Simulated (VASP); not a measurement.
A run of VASP 6.6.1 is set up as follows.

File POSCAR:

```
HgSe
1.0
    0.0000000000      3.1276122096      3.0926650940
    3.1276122096      0.0000000000      3.0926650940
    3.1276122096      3.1276122096      0.0000000000
Hg Se
1 1
Direct
    0.0000000000      0.0000000000      0.0000000000
    0.2500000000      0.2500000000      0.2500000000
```

The input INCAR.step1:

```
SYSTEM = HgSe
PREC = Accurate
ENCUT = 400
EDIFF = 1E-5
ISMEAR = -1
SIGMA = 0.02
LREAL = .FALSE.
LASPH = .TRUE.
NELM = 120
ALGO = Normal
ISIF = 2
LWAVE = .TRUE.
LCHARG = .FALSE.
GGA = PE
NBANDS = 16
GGA_COMPAT = .FALSE.
```

File INCAR.step2:

```
SYSTEM = HgSe
PREC = Accurate
ENCUT = 400
EDIFF = 1E-6
ISMEAR = -1
SIGMA = 0.02
LREAL = .FALSE.
LASPH = .TRUE.
NELM = 120
ALGO = Normal
ISIF = 2
LWAVE = .FALSE.
LCHARG = .FALSE.
GGA = PE
LHFCALC = .TRUE.
HFSCREEN = 0.2079
PRECFOCK = Normal
ISTART = 1
NBANDS = 16
GGA_COMPAT = .FALSE.
```

The input KPOINTS:

```
Automatic mesh
0
G
  6 6 6
  0 0 0
```

Potentials or basis: VASP PAW PBE potentials, release 64 (Hg, Se).

Run with:

```console
$ cat potpaw_PBE.64/Hg/POTCAR potpaw_PBE.64/Se/POTCAR > POTCAR
$ cp INCAR.step1 INCAR
$ mpirun -np 1 vasp_std > vasp.out
$ cp INCAR.step2 INCAR
$ mpirun -np 1 vasp_std > vasp.out
```

Q: Predict the band gap on the k mesh.

A: 0.04 eV.

Q: Predict the pressure.

A: -1.1 GPa.

Stress tensor (GPa, compression positive):
```
-1.16  0.00  0.00
 0.00 -1.16  0.00
 0.00  0.00 -0.98
```

Caveat: the cell differs from its parent crystal (biaxial xy strain +1.1%); the PAW data sets were made with another functional, which shifts forces and pressure a little; spin-orbit coupling is left out, which moves the levels of the heavy elements.

Cost: the HSE06 single point behind this (2 atoms in its input) took 95 min of wall time on one MPI rank of Intel Xeon 8259CL. The host was shared, so the time is rough.
